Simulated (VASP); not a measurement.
# Mg (Fd-3m) in VASP: further runs

The runs below take Mg through single point, with LDA.

Everything below comes from runs of VASP 6.6.1. Logs are shortened: lines on timing, memory, paths and dates and some standing lists are left out, and cuts for length are marked.

**1. The cell of the first run**

The structure is cubic, space group Fd-3m (No. 227). The conventional cell has a = 6.697 Å, b = 6.697 Å, c = 6.697 Å, α = 90.00°, β = 90.00°, γ = 90.00°. Mg (site symmetry -43m) has 4 Mg at 2.90 Å within 3.8 Å.

This isn't the form of Mg at room conditions, which is hcp.

**2. Single point, LDA**

Input file POSCAR:

```
Mg
1.0
    0.0000000000      3.3484686747      3.3484686747
    3.3484686747      0.0000000000      3.3484686747
    3.3484686747      3.3484686747      0.0000000000
Mg
2
Direct
   -0.1250000000     -0.1250000000     -0.1250000000
    0.1250000000      0.1250000000      0.1250000000
```

Input file INCAR.step1:

```
PREC = Accurate
ENCUT = 520
EDIFF = 1E-6
ISMEAR = -1
SIGMA = 0.08
LREAL = False
LASPH = True
NELM = 80
ALGO = Normal
ISIF = 2
LWAVE = False
LCHARG = True
GGA = CA
NBANDS = 9
```

Input file KPOINTS.step1:

```
Automatic mesh
0
Gamma
  12 12 12
```

Input file INCAR.step2:

```
PREC = Accurate
ENCUT = 520
EDIFF = 1E-6
ISMEAR = -5
SIGMA = 0.08
LREAL = False
LASPH = True
NELM = 80
ALGO = Normal
ISIF = 2
LWAVE = False
LCHARG = False
GGA = CA
LORBIT = 11
NBANDS = 9
NEDOS = 2001
ICHARG = 11
```

Input file KPOINTS.step2:

```
Automatic mesh
0
Gamma
  18 18 18
```

Potentials or basis: VASP PAW LDA potentials, release 64 (Mg).

The run is started by

```
> cat potpaw_LDA.64/Mg/POTCAR > POTCAR
> cp INCAR.step1 INCAR
> cp KPOINTS.step1 KPOINTS
> mpirun -np 1 vasp_std > vasp.out
> cp INCAR.step2 INCAR
> cp KPOINTS.step2 KPOINTS
> mpirun -np 1 vasp_std > vasp.out
```

OUTCAR:

```text
PREC = Accurate
   ENCUT = 520
   EDIFF = 1E-6
   ISMEAR = -5
   LREAL = False
   LASPH = True
   NELM = 80
   ISIF = 2
   GGA = CA
   LORBIT = 11
   ICHARG = 11

 ion  position               nearest neighbor table
   1  0.875  0.875  0.875-   2 2.90   2 2.90   2 2.90   2 2.90
   2  0.125  0.125  0.125-   1 2.90   1 2.90   1 2.90   1 2.90

  LATTYP: Found a face centered cubic cell.
 ALAT       =     6.6969373494

  Lattice vectors:

 A1 = (   0.0000000000,   3.3484686747,   3.3484686747)
 A2 = (   3.3484686747,   0.0000000000,   3.3484686747)
 A3 = (   3.3484686747,   3.3484686747,   0.0000000000)

Analysis of symmetry for initial positions (statically):
=====================================================================
 Subroutine PRICEL returns:
 Original cell was already a primitive cell.

 Routine SETGRP: Setting up the symmetry group for a
 face centered cubic supercell.

 Subroutine GETGRP returns: Found 48 space group operations
 (whereof 12 operations were pure point group operations)
 out of a pool of 48 trial point group operations.

The static configuration has the point symmetry D_3d.
 The point group associated with its full space group is O_h .

Analysis of symmetry for dynamics (positions and initial velocities):
=====================================================================
 Subroutine PRICEL returns:
 Original cell was already a primitive cell.

 Routine SETGRP: Setting up the symmetry group for a
 face centered cubic supercell.

 Subroutine GETGRP returns: Found 48 space group operations
 (whereof 12 operations were pure point group operations)
 out of a pool of 48 trial point group operations.

The dynamic configuration has the point symmetry D_3d.
 The point group associated with its full space group is O_h .

 Subroutine INISYM returns: Found 48 space group operations
 (whereof 12 operations are pure point group operations),
 and found     1 'primitive' translations

----------------------------------------------------------------------------------------

                                     Primitive cell

  volume of cell :      75.0877

  direct lattice vectors                    reciprocal lattice vectors
     0.000000000  3.348468675  3.348468675    -0.149321988  0.149321988  0.149321988
     3.348468675  0.000000000  3.348468675     0.149321988 -0.149321988  0.149321988
[... 84 lines left out ...]
   LASPH  =      T    aspherical Exc in radial PAW
   ENCUT  =  520.0 eV  38.22 Ry    6.18 a.u.   8.80  8.80  8.80*2*pi/ulx,y,z
   NELM   =     80;   NELMIN=  2; NELMDL=  0     # of ELM steps
   EDIFF  = 0.1E-05   stopping-criterion for ELM
   LREAL  =      F    real-space projection
[... 7 lines left out ...]
   TEBEG  =    0.0;   TEEND  =   0.0 temperature during run
   PSTRESS=    0.0 pullay stress
   NELECT =       4.0000    total number of electrons
   NUPDOWN=      -1.0000    fix difference up-down
   EMIN   =  10.00;   EMAX   =-10.00  energy-range for DOS
   EFERMI =   0.00;   METHOD = LEGACY
   ISMEAR =    -5;   SIGMA  =   0.08  broadening in eV -4-tet -1-fermi 0-gaus
   EFERMI_NEDOS =   21; number of points for ismear=-14 and -15
   IALGO  =     38    algorithm
   IMIX   =      4    mixing-type and parameters
     AMIX     =   0.40;   BMIX     =  1.00
     AMIX_MAG =   1.60;   BMIX_MAG =  1.00
  volume/ion in A,a.u.               =      37.54       253.36
  Fermi-wavevector in a.u.,A,eV,Ry     =   0.615988  1.164048  5.162603  0.379441
  Thomas-Fermi vector in A             =   1.673554
   LORBIT       =     11    0 simple, 1 ext, 2 COOP (PROOUT), +10 PAW based schemes
   GGA     = CA    functional components
   LHFCALC =     F    Hartree Fock is set to
   AEXX    =    0.0000 exact exchange contribution
   IVDW    =     0    specifies the selected vdW correction
   LEPSILON=     F    determine dielectric tensor
   LRPA    =     F    only Hartree local field effects (RPA)
 non-spin polarized calculation
 Fermi weights with tetrahedron method with Bloechl corrections
  energy-cutoff  :      520.00
  volume of cell :       75.09
 maximum number of plane-waves:      2085

 number of electron       4.0000000 magnetization

 Free energy of the ion-electron system (eV)
  ---------------------------------------------------
  ext. energy  EPLUGINS =         0.00000000
  ---------------------------------------------------
  free energy    TOTEN  =        -1.95866019 eV

  energy without entropy =       -1.95866019  energy(sigma->0) =       -1.95866019

 E-fermi :   0.2015     XC(G=0):  -7.0233

 val. band max:        0.1910252946   @ k =   0.3333   0.3333   0.0000
 cond. band min:       0.1118245026   @ k =  -0.2778   0.5000   0.2222
 fundamental gap:     -0.0792007920
 Fermi energy:         0.2015089593

 k-point     1 :       0.0000    0.0000    0.0000
  band No.  band energies     occupation
      1      -4.9583      2.00000
      2       3.5242      0.00000
      3       3.5242      0.00000
      4       3.5242      0.00000
      5       4.5949      0.00000
      6       4.5949      0.00000
      7       4.5949      0.00000
      8       6.3250      0.00000
      9       7.2283      0.00000
[... 265 lines left out ...]
 k-point    24 :      -0.2222    0.0556    0.0000
  band No.  band energies     occupation
      1      -4.3893      2.00000
      2       0.6786     -0.11156
      3       2.4661      0.00000
      4       3.1073      0.00000
      5       4.7101      0.00000
      6       5.0428      0.00000
      7       5.3351      0.00000
      8       6.6650      0.00000
      9       6.9732      0.00000

 [... further k-points ...]
[... 5 lines left out ...]
  --------------------------------------------------------------------------------------
  -------------------------------------------------------------------------------------
  Total       -0.0527102     -0.0527102     -0.0527102     -0.0000000     -0.0000000      0.0000000
  in kB       -1.1247004     -1.1247004     -1.1247004     -0.0000000     -0.0000000      0.0000000
  external PRESSURE =      -1.1247004 kB  Pullay stress =       0.0000000 kB

 VOLUME and BASIS-vectors are now :
 -----------------------------------------------------------------------------
  energy-cutoff  :      520.00
  volume of cell :       75.09
      direct lattice vectors                 reciprocal lattice vectors
     0.000000000  3.348468675  3.348468675    -0.149321988  0.149321988  0.149321988
     3.348468675  0.000000000  3.348468675     0.149321988 -0.149321988  0.149321988
     3.348468675  3.348468675  0.000000000     0.149321988  0.149321988 -0.149321988

 POSITION                                       TOTAL-FORCE (eV/Angst)
 -----------------------------------------------------------------------------------
      5.85982      5.85982      5.85982        -0.000000     -0.000000     -0.000000
      0.83712      0.83712      0.83712         0.000000      0.000000      0.000000
 -----------------------------------------------------------------------------------
    total drift:                               -0.000000      0.000000      0.000000

  FREE ENERGIE OF THE ION-ELECTRON SYSTEM (eV)
  ---------------------------------------------------
  free  energy   TOTEN  =        -1.9586601920 eV

  energy  without entropy=       -1.9586601920  energy(sigma->0) =       -1.95866019

 total charge

# of ion       s       p       d       tot
------------------------------------------
    1        0.284   0.086   0.005   0.375
    2        0.284   0.086   0.005   0.375
--------------------------------------------------
tot          0.568   0.173   0.009   0.750
```

OSZICAR.step1:

```text
N       E                     dE             d eps       ncg     rms          rms(c)
DAV:   1     0.391088894560E+00    0.39109E+00   -0.10019E+03  1296   0.287E+02
DAV:   2    -0.192758653719E+01   -0.23187E+01   -0.22529E+01  1604   0.215E+01
DAV:   3    -0.197692900911E+01   -0.49342E-01   -0.49170E-01  1690   0.289E+00
DAV:   4    -0.197715547196E+01   -0.22646E-03   -0.22645E-03  1737   0.199E-01
DAV:   5    -0.197715626108E+01   -0.78912E-06   -0.78913E-06  1675   0.109E-02    0.578E-01
DAV:   6    -0.197342539542E+01    0.37309E-02   -0.30559E-03  1499   0.161E-01    0.367E-01
DAV:   7    -0.197114319850E+01    0.22822E-02   -0.90624E-03  1460   0.283E-01    0.283E-02
DAV:   8    -0.197117054550E+01   -0.27347E-04   -0.19320E-04  1567   0.624E-02    0.312E-03
DAV:   9    -0.197117093767E+01   -0.39217E-06   -0.79114E-07  1711   0.435E-03
   1 F= -.19711709E+01 E0= -.19560627E+01  d E =-.302166E-01
```

Wall time 44 s (1 thread of Intel Xeon 8481C, shared host); peak memory 0.26 GiB.

What came out:

| Item | Value |
| --- | --- |
| Valence electrons inside the program's atomic spheres | Mg 0.38 |

**3. Single point, LDA (28.16 Å³/atom)**

This run uses another cell than the first one, of 28.16 Å³/atom.

Input file POSCAR:

```
Mg
1.0
    0.0000000000      3.0422856916      3.0422856916
    3.0422856916      0.0000000000      3.0422856916
    3.0422856916      3.0422856916      0.0000000000
Mg
2
Direct
   -0.1250000000     -0.1250000000     -0.1250000000
    0.1250000000      0.1250000000      0.1250000000
```

Input file INCAR.step1:

```
PREC = Accurate
ENCUT = 520
EDIFF = 1E-7
ISMEAR = -1
SIGMA = 0.08
LREAL = F
LASPH = T
NELM = 60
ALGO = Normal
ISIF = 2
LWAVE = F
LCHARG = T
NBANDS = 9
```

Input file KPOINTS.step1:

```
regular mesh
0
Gamma
  12 12 12
```

Input file INCAR.step2:

```
PREC = Accurate
ENCUT = 520
EDIFF = 1E-7
ISMEAR = -5
SIGMA = 0.08
LREAL = F
LASPH = T
NELM = 60
ALGO = Normal
ISIF = 2
LWAVE = F
LCHARG = F
LORBIT = 11
NEDOS = 2001
ICHARG = 11
```

Input file KPOINTS.step2:

```
regular mesh
0
Gamma
  18 18 18
```

Potentials or basis: VASP PAW LDA potentials, release 64 (Mg).

The run is started by

```
> cat potpaw_LDA.64/Mg/POTCAR > POTCAR
> cp INCAR.step1 INCAR
> cp KPOINTS.step1 KPOINTS
> mpirun -np 1 vasp_std > vasp.out
> cp INCAR.step2 INCAR
> cp KPOINTS.step2 KPOINTS
> mpirun -np 1 vasp_std > vasp.out
```

Run time: 31 s. Hardware: 1 thread of Intel Xeon 8481C, shared host; peak memory 0.2 GiB.

Results (log left out):

```
Valence electrons inside the program's atomic spheres : Mg 0.43
```

Levels at points of the mesh, in eV from the Fermi level:
```
           k point  band 1  band 2  band 3  band 4  band 5  band 6
(0.00, 0.00, 0.00)   -6.08    4.12    4.12    4.12    5.12    5.12
(0.50, 0.00, 0.00)   -3.63   -2.53    3.09    3.09    4.93    4.93
(0.50, 0.50, 0.00)   -2.26   -2.26    1.20    1.20    2.70    2.70
```
